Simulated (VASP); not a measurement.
# Pd (P4/mmm) in VASP: single point with PBEsol

Aim: the single point of Pd with PBEsol.

Everything below comes from runs of VASP 6.6.1. Logs are shortened: lines on timing, memory, paths and dates and some standing lists are left out, and cuts for length are marked.

### Step 1. The cell of the first run

The structure is tetragonal, space group P4/mmm (No. 123). The conventional cell has a = 3.204 Å, b = 3.204 Å, c = 5.348 Å, α = 90.00°, β = 90.00°, γ = 90.00°. Pd (site symmetry 4/mmm) has 4 Pd at 3.20 Å within 4.2 Å.

### Step 2. Single point, PBEsol

INCAR reads:

```
SYSTEM = Pd
PREC     = Accurate       ! precision mode
ENCUT    = 500            ! plane-wave cutoff, eV
EDIFF    = 1E-6           ! SCF threshold, eV
ISMEAR   = 1              ! smearing method
SIGMA    = 0.15           ! smearing width, eV
LREAL    = .FALSE.        ! projectors in reciprocal space
LASPH    = .TRUE.         ! aspherical terms in the spheres
NELM     = 120            ! most SCF steps
ALGO     = Normal         ! electronic algorithm
ISIF     = 2              ! what is computed and relaxed
LWAVE    = .FALSE.        ! write WAVECAR
LCHARG   = .FALSE.        ! write CHGCAR
GGA      = PS             ! functional
NBANDS   = 17             ! bands
GGA_COMPAT= .FALSE.
```

KPOINTS reads:

```
regular mesh
0
G
  7 7 7
  0 0 0
```

POSCAR reads:

```
Pd
1.0
   -2.2655100000      2.2655100000      5.3480600000
    2.2655100000     -2.2655100000      5.3480600000
    2.2655100000      2.2655100000     -5.3480600000
Pd
2
Direct
    0.2500000000      0.7500000000      0.5000000000
    0.7500000000      0.2500000000      0.5000000000
```

Potentials or basis: VASP PAW PBE potentials, release 64 (Pd).

Started as:

```sh
> cat potpaw_PBE.64/Pd/POTCAR > POTCAR
> mpirun -np 1 vasp_std > vasp.out
```

OUTCAR:

```text
SYSTEM = Pd
   PREC = Accurate
   ENCUT = 500
   EDIFF = 1E-6
   ISMEAR = 1
   LREAL = .FALSE.
   LASPH = .TRUE.
   NELM = 120
   ISIF = 2
   GGA = PS

 ion  position               nearest neighbor table
   1  0.250  0.750  0.500-   2 3.20   2 3.20   2 3.20   2 3.20
   2  0.750  0.250  0.500-   1 3.20   1 3.20   1 3.20   1 3.20

  LATTYP: Found a body centered tetragonal cell.
 ALAT       =     4.5310200000
 C/A-ratio  =     2.3606428575

  Lattice vectors:

 A1 = (  -2.2655100000,   2.2655100000,   5.3480600000)
 A2 = (   2.2655100000,  -2.2655100000,   5.3480600000)
 A3 = (   2.2655100000,   2.2655100000,  -5.3480600000)

Analysis of symmetry for initial positions (statically):
=====================================================================
 Subroutine PRICEL returns following result:

  LATTYP: Found a simple tetragonal cell.
 ALAT       =     3.2039149677
 C/A-ratio  =     1.6692265725

  Lattice vectors:

 A1 = (  -2.2655100000,   2.2655100000,   0.0000000000)
 A2 = (   2.2655100000,   2.2655100000,   0.0000000000)
 A3 = (   0.0000000000,   0.0000000000,  -5.3480600000)

   2 primitive cells build up your supercell.

 Routine SETGRP: Setting up the symmetry group for a
 body centered tetragonal supercell.

 Subroutine GETGRP returns: Found 16 space group operations
 (whereof 16 operations were pure point group operations)
 out of a pool of 16 trial point group operations.

The static configuration has the point symmetry D_4h.

Analysis of symmetry for dynamics (positions and initial velocities):
=====================================================================
 Subroutine PRICEL returns following result:

  LATTYP: Found a simple tetragonal cell.
 ALAT       =     3.2039149677
 C/A-ratio  =     1.6692265725

  Lattice vectors:

 A1 = (  -2.2655100000,   2.2655100000,   0.0000000000)
 A2 = (   2.2655100000,   2.2655100000,   0.0000000000)
 A3 = (   0.0000000000,   0.0000000000,  -5.3480600000)

   2 primitive cells build up your supercell.

 Routine SETGRP: Setting up the symmetry group for a
 body centered tetragonal supercell.

 Subroutine GETGRP returns: Found 16 space group operations
 (whereof 16 operations were pure point group operations)
 out of a pool of 16 trial point group operations.

The dynamic configuration has the point symmetry D_4h.

 Subroutine INISYM returns: Found 16 space group operations
 (whereof 16 operations are pure point group operations),
 and found     2 'primitive' translations

----------------------------------------------------------------------------------------

                                     Primitive cell

  volume of cell :      54.8982

  direct lattice vectors                    reciprocal lattice vectors
    -2.265510000  2.265510000  0.000000000    -0.220700858  0.220700858  0.000000000
     2.265510000  2.265510000  0.000000000     0.220700858  0.220700858  0.000000000
     0.000000000  0.000000000 -5.348060000     0.000000000  0.000000000 -0.186983691

  length of vectors
     3.203914968  3.203914968  5.348060000     0.312118146  0.312118146  0.186983691

  position of ions in fractional coordinates (direct lattice)
     0.500000000  0.500000000  0.500000000

  ion indices of the primitive-cell ions
   primitive index   ion index
                 1           1

----------------------------------------------------------------------------------------

 KPOINTS: regular mesh

Automatic generation of k-mesh.
 Grid dimensions read from file:
 generate k-points for:    7    7    7

 Generating k-lattice:

  Cartesian coordinates                     Fractional coordinates (reciprocal lattice)
     0.000000000  0.031528694  0.013355978     0.142857143  0.000000000  0.000000000
     0.031528694  0.000000000  0.013355978     0.000000000  0.142857143  0.000000000
     0.031528694  0.031528694  0.000000000     0.000000000  0.000000000  0.142857143

  Length of vectors
     0.034240921  0.034240921  0.044588307

  Shift w.r.t. Gamma in fractional coordinates (k-lattice)
     0.000000000  0.000000000  0.000000000

 Subroutine IBZKPT returns following result:
 ===========================================

 Found     40 irreducible k-points:

 Following reciprocal coordinates:
            Coordinates               Weight
  0.000000  0.000000  0.000000      1.000000
  0.142857  0.000000 -0.000000      8.000000
  0.285714  0.000000  0.000000      8.000000
  0.428571  0.000000 -0.000000      8.000000
  0.142857  0.142857 -0.000000      8.000000
  0.285714  0.142857 -0.000000     16.000000
[... 16 lines left out ...]
 -0.142857  0.285714  0.142857      8.000000
 -0.428571  0.428571  0.142857      8.000000
 [... further k-points ...]
   k-points           NKPTS =     40   k-points in BZ     NKDIM =     40   number of bands    NBANDS=     17
   number of dos      NEDOS =    301   number of ions     NIONS =      2
   total plane-waves  NPLWV = 110592
   dimension x,y,z NGX =    48 NGY =   48 NGZ =   48
   dimension x,y,z NGXF=    96 NGYF=   96 NGZF=   96
   ions per type =               2
   NGX,Y,Z   is equivalent  to a cutoff of  12.80, 12.80, 12.80 a.u.
   NGXF,Y,Z  is equivalent  to a cutoff of  25.60, 25.60, 25.60 a.u.
 SYSTEM =  Pd
   PREC   = accura    normal or accurate (medium, high low for compatibility)
   ISTART =      0    job   : 0-new  1-cont  2-samecut
   ICHARG =      2    charge: 1-file 2-atom 10-const
   ISPIN  =      1    spin polarized calculation?
   LNONCOLLINEAR =      F non collinear calculations
   LSORBIT =      F    spin-orbit coupling
   LASPH  =      T    aspherical Exc in radial PAW
   ENCUT  =  500.0 eV  36.75 Ry    6.06 a.u.  11.37 11.37 11.37*2*pi/ulx,y,z
   NELM   =    120;   NELMIN=  2; NELMDL= -5     # of ELM steps
   EDIFF  = 0.1E-05   stopping-criterion for ELM
   LREAL  =      F    real-space projection
   EDIFFG = 0.1E-04   stopping-criterion for IOM
   NSW    =      0    number of steps for IOM
   IBRION =     -1    ionic relax: 0-MD 1-quasi-New 2-CG
   NFREE  =      0    steps in history (QN), initial steepest desc. (CG)
   ISIF   =      2    stress and relaxation
   ISYM   =      2    0-nonsym 1-usesym 2-fastsym
   POTIM  = 0.5000    time-step for ionic-motion
   TEBEG  =    0.0;   TEEND  =   0.0 temperature during run
   PSTRESS=    0.0 pullay stress
   NELECT =      20.0000    total number of electrons
   NUPDOWN=      -1.0000    fix difference up-down
   EMIN   =  10.00;   EMAX   =-10.00  energy-range for DOS
   EFERMI =   0.00;   METHOD = LEGACY
   ISMEAR =     1;   SIGMA  =   0.15  broadening in eV -4-tet -1-fermi 0-gaus
   EFERMI_NEDOS =   21; number of points for ismear=-14 and -15
   IALGO  =     38    algorithm
   IMIX   =      4    mixing-type and parameters
     AMIX     =   0.40;   BMIX     =  1.00
     AMIX_MAG =   1.60;   BMIX_MAG =  1.00
  volume/ion in A,a.u.               =      54.90       370.47
  Fermi-wavevector in a.u.,A,eV,Ry     =   0.928016  1.753696 11.717521  0.861214
  Thomas-Fermi vector in A             =   2.054147
   LORBIT       =      0    0 simple, 1 ext, 2 COOP (PROOUT), +10 PAW based schemes
   GGA     = PS    functional components
   LHFCALC =     F    Hartree Fock is set to
   AEXX    =    0.0000 exact exchange contribution
   IVDW    =     0    specifies the selected vdW correction
   LEPSILON=     F    determine dielectric tensor
   LRPA    =     F    only Hartree local field effects (RPA)
 non-spin polarized calculation
 Methfessel and Paxton  Order N= 1 SIGMA  =   0.15
  energy-cutoff  :      500.00
  volume of cell :      109.80
 maximum number of plane-waves:      2824
 NGX is ok and might be reduce to    48
   NGX = 23   NGY = 23   NGZ = 23

 number of electron      20.0000000 magnetization

 Free energy of the ion-electron system (eV)
  ---------------------------------------------------
  ext. energy  EPLUGINS =         0.00000000
  ---------------------------------------------------
  free energy    TOTEN  =        -5.92477329 eV

  energy without entropy =       -5.92965903  energy(sigma->0) =       -5.92640187

 E-fermi :  -1.4606     XC(G=0):  -6.2781

 val. band max:       -1.4661853261   @ k =  -0.4286   0.4286   0.4286
 cond. band min:      -1.4401181065   @ k =   0.1429   0.1429   0.1429
 fundamental gap:      0.0260672196
 Fermi energy:        -1.4605906111

 k-point     1 :       0.0000    0.0000    0.0000
  band No.  band energies     occupation
      1      -3.5050      2.00000
      2      -3.0976      2.00000
      3      -2.9769      2.00000
      4      -2.2047      2.00000
      5      -2.2047      2.00000
      6      -2.0025      2.00000
[... 9 lines left out ...]
     16       5.9514      0.00000
     17       7.3726      0.00000

 k-point     2 :       0.1429    0.0000   -0.0000
  band No.  band energies     occupation
      1      -3.3357      2.00000
      2      -3.0297      2.00000
      3      -2.9007      2.00000
      4      -2.1950      2.00000
      5      -2.1719      2.00000
      6      -1.9482      2.00004
[... 9 lines left out ...]
     16       6.5886      0.00000
     17       6.9211      0.00000

 k-point     3 :       0.2857    0.0000    0.0000
  band No.  band energies     occupation
      1      -2.8702      2.00000
      2      -2.8283      2.00000
      3      -2.6921      2.00000
      4      -2.1581      2.00000
      5      -2.0800      2.00000
      6      -1.8295      2.00277
[... 9 lines left out ...]
     16       6.8985      0.00000
     17       7.4782      0.00000

 k-point     4 :       0.4286    0.0000   -0.0000
  band No.  band energies     occupation
      1      -2.5025      2.00000
      2      -2.4206      2.00000
      3      -2.3701      2.00000
      4      -2.0773      2.00000
      5      -2.0759      2.00000
      6      -1.9484      2.00004
[... 9 lines left out ...]
     16       7.9411      0.00000
     17       8.1030      0.00000
[... 343 lines left out ...]
      1      -2.7167      2.00000
      2      -2.3965      2.00000
      3      -2.2311      2.00000
      4      -2.2222      2.00000
      5      -2.1185      2.00000
      6      -2.0707      2.00000
[... 9 lines left out ...]
     16       6.1117      0.00000
     17       6.7514      0.00000

 k-point    23 :      -0.1429    0.2857    0.1429
  band No.  band energies     occupation
      1      -2.5034      2.00000
      2      -2.4163      2.00000
      3      -2.3780      2.00000
      4      -2.0914      2.00000
      5      -2.0747      2.00000
      6      -1.9523      2.00004
[... 9 lines left out ...]
     16       6.9320      0.00000
     17       7.9751      0.00000

 k-point    24 :      -0.4286    0.4286    0.1429
  band No.  band energies     occupation
      1      -2.8643      2.00000
      2      -2.6022      2.00000
      3      -2.3105      2.00000
      4      -2.2884      2.00000
      5      -2.1728      2.00000
      6      -1.9252      2.00011
[... 9 lines left out ...]
     16       6.2993      0.00000
     17       7.8651      0.00000

 [... further k-points ...]
[... 5 lines left out ...]
  --------------------------------------------------------------------------------------
  -------------------------------------------------------------------------------------
  Total       -6.4463581     -6.4463581     -0.3474070      0.0000000      0.0000000      0.0000000
  in kB      -94.0668885    -94.0668885     -5.0694506      0.0000000      0.0000000      0.0000000
  external PRESSURE =     -64.4010759 kB  Pullay stress =       0.0000000 kB

 VOLUME and BASIS-vectors are now :
 -----------------------------------------------------------------------------
  energy-cutoff  :      500.00
  volume of cell :      109.80
      direct lattice vectors                 reciprocal lattice vectors
    -2.265510000  2.265510000  5.348060000     0.000000000  0.220700858  0.093491846
     2.265510000 -2.265510000  5.348060000     0.220700858  0.000000000  0.093491846
     2.265510000  2.265510000 -5.348060000     0.220700858  0.220700858  0.000000000

 POSITION                                       TOTAL-FORCE (eV/Angst)
 -----------------------------------------------------------------------------------
      2.26551      0.00000      2.67403         0.000000     -0.000000      0.000000
      0.00000      2.26551      2.67403        -0.000000      0.000000      0.000000
 -----------------------------------------------------------------------------------
    total drift:                               -0.000000      0.000000      0.000000

  FREE ENERGIE OF THE ION-ELECTRON SYSTEM (eV)
  ---------------------------------------------------
  free  energy   TOTEN  =        -5.9247732902 eV

  energy  without entropy=       -5.9296590304  energy(sigma->0) =       -5.92640187
```

Wall time 80 s (1 thread of AMD EPYC 7R43 (Zen 3), shared host); peak memory 0.3 GiB.

What came out:

```yaml
Free_energy: -5.9248 eV
Pressure: -6.4 GPa
Band_gap_on_the_k_mesh: zero (band 10 reaches -1.42 eV, above the bottom of band 11 at -1.59 eV)
```

Caveat: the PAW data sets were made with another functional, which shifts forces and pressure a little.
